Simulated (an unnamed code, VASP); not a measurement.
## TaS2: VASP beside the unnamed code

```
S Ta
1.0
     3.18134    0.00000    0.00000
    -1.59067    2.75512    0.00000
     0.00000    0.00000   24.52000
S Ta
2 1
Direct
  0.66667 0.33333 0.31626
  0.66667 0.33333 0.44614
  0.33333 0.66667 0.38161
```

Alike in both runs: task single point; functional PBEsol; dispersion D3(BJ); k mesh 12 × 12 × 1; occupations gaussian, width 0.04 eV; no spin polarisation.

```csv
,VASP,unnamed code
version,VASP 6.6.1,unnamed code
potentials or method,"VASP PAW PBE potentials, release 64 (S, Ta_pv)","scalar-relativistic, plane waves, PAW"
plane-wave cutoff (eV),400,420
valence electrons in the cell,23,25
```

|  | VASP | unnamed code | unnamed code less VASP |
| --- | --- | --- | --- |
| gap on the k mesh at the Fermi level (eV) | none | none | - |
| rms of the force components (eV/Å) | 0.112 | 0.111 | -0.0014 |

VASP's potentials were made for PBE, not for PBEsol, and the unnamed code warns of the same on its side. A gap of «none» marks a metal or a gap that the smearing closes. VASP's potentials hold 23 valence electrons a cell and the unnamed code's 25, so a difference there can come from the potentials and not from the codes. The unnamed code's warnings: xc potential rough in thin density.

Spin-orbit coupling is off throughout.

Cost of the runs:

- unnamed code: 5.8 s of wall time on 2 threads of an AMD EPYC 7R43 (Zen 3), started by `dft run input.yaml --threads 2 --pin off --max-ram 5120MiB --backend cpu --events-out ev --progress --plain --runs-dir out`.

Each time is that of a single run on a shared host, so it is rough. A time includes anything else that the run computed. The unnamed code was a development build.
